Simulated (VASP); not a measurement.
Be, 2 atoms in the cell. Symmetry: P6_3/mmc, No. 194, hexagonal system. Conventional cell: a = 2.237 Å, b = 2.237 Å, c = 3.532 Å, α = 90.00°, β = 90.00°, γ = 120.00°. Within 2.9 Å of Be (site symmetry -6m2) lie 12 Be at 2.19 to 2.24 Å. 

```yaml
Program: VASP 6.6.1
Task: single point
Functional: PBE
Dispersion: D3(BJ)
Potentials_or_basis: VASP PAW PBE potentials, release 64 (Be)
Cutoff: 600 eV
k_mesh: 21 × 21 × 12
Occupations: gaussian, width 0.1 eV
Spin: no spin polarisation
Dipole_correction: no
Further_INCAR_settings: ALGO = Normal; EDIFF = 1e-06; NBANDS = 9
```

Potentials or basis: VASP PAW PBE potentials, release 64 (Be).

Launch:

```bash
$ cat potpaw_PBE.64/Be/POTCAR > POTCAR
$ mpirun -np 1 vasp_std > vasp.out
```

Hardware: 1 thread of Intel Xeon 8481C (shared host).

Question: Estimate the wall time of this run.

Answer: Wall time 24 s on 1 thread of Intel Xeon 8481C, with other jobs on the host, peak memory 0.17 GiB. Counts: scf iterations 10, k points 336.
